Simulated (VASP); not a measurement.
Here is a VASP 6.6.1 calculation.

The input INCAR:

```
ALGO = Normal
EDIFF = 1E-6
ENCUT = 400
GGA = PE
GGA_COMPAT = F
ISIF = 2
ISMEAR = 0
LASPH = T
LCHARG = T
LELF = T
LREAL = F
LVHAR = T
LWAVE = F
NBANDS = 38
NELM = 120
PREC = Accurate
SIGMA = 0.1
```

Contents of KPOINTS:

```
k-points
0
Gamma
  3 3 3
```

The input POSCAR:

```
KTaGa3
1.0
    4.6212340000      0.0000000000      0.0000000000
    0.0000000000      4.6212340000      0.0000000000
    0.0000000000      0.0000000000      4.6212340000
K Ta Ga
1 1 3
Direct
   -0.0330316535     -0.0412329261      0.0055338033
    0.5053126503      0.4971825707      0.4955537850
    0.5262133447      0.5171923776      0.0106101530
   -0.0050101337      0.4809801884      0.5007225343
    0.4672782205      0.0138292067      0.5050923628
```

Potentials or basis: VASP PAW PBE potentials, release 64 (K_sv, Ta_pv, Ga_d).

Launch:

```console
$ cat potpaw_PBE.64/K_sv/POTCAR potpaw_PBE.64/Ta_pv/POTCAR potpaw_PBE.64/Ga_d/POTCAR > POTCAR
$ mpirun -np 1 vasp_std > vasp.out
```

**Question.** Predict the pressure.

**Answer.** 31.6 GPa.

**Question.** What does it give for the band gap on the k mesh?

**Answer.** Zero (an odd number of electrons rules out a gap without spin polarisation).

**Question.** What does it give for the largest force?

**Answer.** 3.864 eV/Å.

Stress tensor (GPa, compression positive):
```
31.97  1.52 -0.35
 1.52 31.68 -0.57
-0.35 -0.57 31.05
```

Caveat: the k points lie up to 0.45 Å⁻¹ apart, too coarse for converged energies and pressures of a metal; spin-orbit coupling is left out, which moves the levels of the heavy elements; forces of over 1 eV/Å act on the atoms, so gaps and moduli don't describe the material at rest.

Run time: the PBE single point behind this (5 atoms in its input) took 61 s of wall time on one MPI rank of Intel Xeon (Emerald Rapids). The host was shared with other jobs.
